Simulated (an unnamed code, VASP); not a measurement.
One calculation of GeSe, two programs

```
CELL_PARAMETERS angstrom
11.01030 0.00000 0.00000
0.00000 3.80433 0.00000
0.00000 0.00000 4.53638
ATOMIC_POSITIONS crystal
Ge 0.12544 0.75000 0.88603
Ge 0.62544 0.75000 0.61397
Ge 0.37456 0.25000 0.38603
Ge 0.87456 0.25000 0.11397
Se 0.85161 0.75000 0.48780
Se 0.35161 0.75000 0.01220
Se 0.64839 0.25000 0.98780
Se 0.14839 0.25000 0.51220
```

Alike in both runs: task single point; functional PBE; k mesh 2 × 6 × 6; occupations fermi-dirac, width 0.02 eV; no spin polarisation.

|  | VASP | unnamed code |
| --- | --- | --- |
| version | VASP 6.6.1 | unnamed code |
| potentials or method | VASP PAW PBE potentials, release 64 (Ge_d, Se) | plane waves, PAW |
| plane-wave cutoff (eV) | 500 | 420 |
| valence electrons in the cell | 80 | 120 |

The unnamed code gave:

- gap on the k mesh at the Fermi level (eV): 0.83
- pressure (GPa): 2.3
- traceless stress, the component that is largest in VASP (GPa): 0.30
- rms of the force components (eV/Å): 0.141

Estimate VASP's values.

gap on the k mesh at the Fermi level (eV): 0.82; pressure (GPa): 2.3; traceless stress, the component that is largest in VASP (GPa): 0.31; rms of the force components (eV/Å): 0.153.

Atom by atom the forces differ by 0.011 eV/Å (rms over components). With one functional, cell and mesh, what is left measures potentials, basis and numerics. VASP's potentials hold 80 valence electrons a cell and the unnamed code's 120, so a difference there can come from the potentials and not from the codes.

Run times:

|  | VASP | unnamed code |
| --- | --- | --- |
| wall time | not given | 23 s |
| run on | 1 core | 2 threads |
| processor | virtual AMD Turin | AMD EPYC 7R13 (Zen 3) |
| launch command | `mpirun -np 1 vasp_std > vasp.out` | `dft run input.yaml --threads 2 --pin off --max-ram 29491MiB --backend cpu --events-out ev --progress --plain --runs-dir out` |

Each run was timed once on a host shared with other jobs, which can slow it. A run may also have computed things that aren't shown. The unnamed code was a development build.
